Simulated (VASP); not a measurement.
A run of VASP 6.6.1:

Contents of POSCAR:

```
PaSb
1.0
    3.8677851966      0.0000000000      0.0000000000
   -1.9338925983      3.3496002366      0.0000000000
    0.0000000000      0.0000000000      4.2427029720
Pa Sb
1 1
Direct
    0.0000000000      0.0000000000      0.0000000000
    0.6666666667      0.3333333333      0.5000000000
```

Contents of INCAR.step1:

```
  PREC = Accurate
  ENCUT = 520
  EDIFF = 1E-6
  ISMEAR = 0
  SIGMA = 0.05
  LREAL = F
  LASPH = T
  NELM = 150
  ALGO = Normal
  ISIF = 2
  LWAVE = F
  LCHARG = T
  ISPIN = 2
  MAGMOM = 0.24 0
  LMAXMIX = 6
  GGA = PS
  NBANDS = 20
```

File KPOINTS.step1:

```
regular mesh
0
Gamma
  10 10 8
```

INCAR.step2

```
  PREC = Accurate
  ENCUT = 520
  EDIFF = 1E-6
  ISMEAR = -5
  SIGMA = 0.05
  LREAL = F
  LASPH = T
  NELM = 150
  ALGO = Normal
  ISIF = 2
  LWAVE = F
  LCHARG = F
  ISPIN = 2
  MAGMOM = 0.24 0
  LORBIT = 11
  LMAXMIX = 6
  GGA = PS
  NBANDS = 20
  NEDOS = 1001
  ICHARG = 11
```

Contents of KPOINTS.step2:

```
regular mesh
0
Gamma
  15 15 12
```

Potentials or basis: VASP PAW PBE potentials, release 64 (Pa, Sb).

The run is started by

```console
$ cat potpaw_PBE.64/Pa/POTCAR potpaw_PBE.64/Sb/POTCAR > POTCAR
$ cp INCAR.step1 INCAR
$ cp KPOINTS.step1 KPOINTS
$ mpirun -np 1 vasp_std > vasp.out
$ cp INCAR.step2 INCAR
$ cp KPOINTS.step2 KPOINTS
$ mpirun -np 1 vasp_std > vasp.out
```

Hardware: 1 thread of Intel(R) Xeon(R) 6975P-C (Granite Rapids), with other jobs on the host.

Estimate the wall time of this run.

Run time: 3.2 min on 1 thread of Intel(R) Xeon(R) 6975P-C (Granite Rapids), with other jobs on the host, peak memory 0.46 GiB. Counts: k points 189.
